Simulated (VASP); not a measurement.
Write the native input for VASP 6.6.1 that does the following.

- Task: single point
- Functional: PBE
- Potentials or basis: VASP PAW PBE potentials, release 64 (Nd_3, Al, O), 4f in core
- Cutoff: 600 eV
- k mesh: 4 × 4 × 4
- Occupations: gaussian, width 0.1 eV
- Spin: no spin polarisation
- Dipole correction: no
- Mended: yes
- Further INCAR settings: ALGO = Normal; EDIFF = 1e-06; NBANDS = 41

The structure of Nd2AlO lies in POSCAR:

```
Nd2AlO
1.0
    0.0000000000      5.1624487578      5.1624487578
    5.1624487578      0.0000000000      5.1624487578
    5.1624487578      5.1624487578      0.0000000000
Nd Al O
4 2 2
Direct
    0.1250000000      0.1250000000      0.1250000000
    0.1250000000      0.1250000000      0.6250000000
    0.1250000000      0.6250000000      0.1250000000
    0.6250000000      0.1250000000      0.1250000000
    0.7500000000      0.7500000000      0.7500000000
    0.5000000000      0.5000000000      0.5000000000
    0.2500000000      0.2500000000      0.2500000000
    0.0000000000      0.0000000000      0.0000000000
```

The cell was built from a structure type or drawn by symmetry, and may not be a known phase.

The input as run:

INCAR

```
PREC = Accurate
ENCUT = 600
EDIFF = 1E-6
ISMEAR = 0
SIGMA = 0.1
LREAL = F
LASPH = T
NELM = 200
ALGO = Normal
ISIF = 2
LWAVE = F
LCHARG = F
GGA = PE
NBANDS = 41
GGA_COMPAT = F
LMAXMIX = 6
```

KPOINTS

```
regular mesh
0
Gamma
  4 4 4
```

Potentials or basis: VASP PAW PBE potentials, release 64 (Nd_3, Al, O), 4f in core.

The run is started by

```bash
$ cat potpaw_PBE.64/Nd_3/POTCAR potpaw_PBE.64/Al/POTCAR potpaw_PBE.64/O/POTCAR > POTCAR
$ mpirun -np 1 vasp_std > vasp.out
```

It gave:

| Item | Value |
| --- | --- |
| Pressure | 0.4 GPa |
| Band gap on the k mesh | zero (bands 31 and 32 overlap by 0.29 eV) |

Caveat: spin-orbit coupling is left out, which moves the levels of the heavy elements; the 4f electrons are frozen in the core, so they carry no moment and show no levels; the run has no spin polarisation.

Wall time 77 s on 1 thread of Intel(R) Xeon(R) 6975P-C (Granite Rapids) (shared host), peak memory 0.53 GiB.
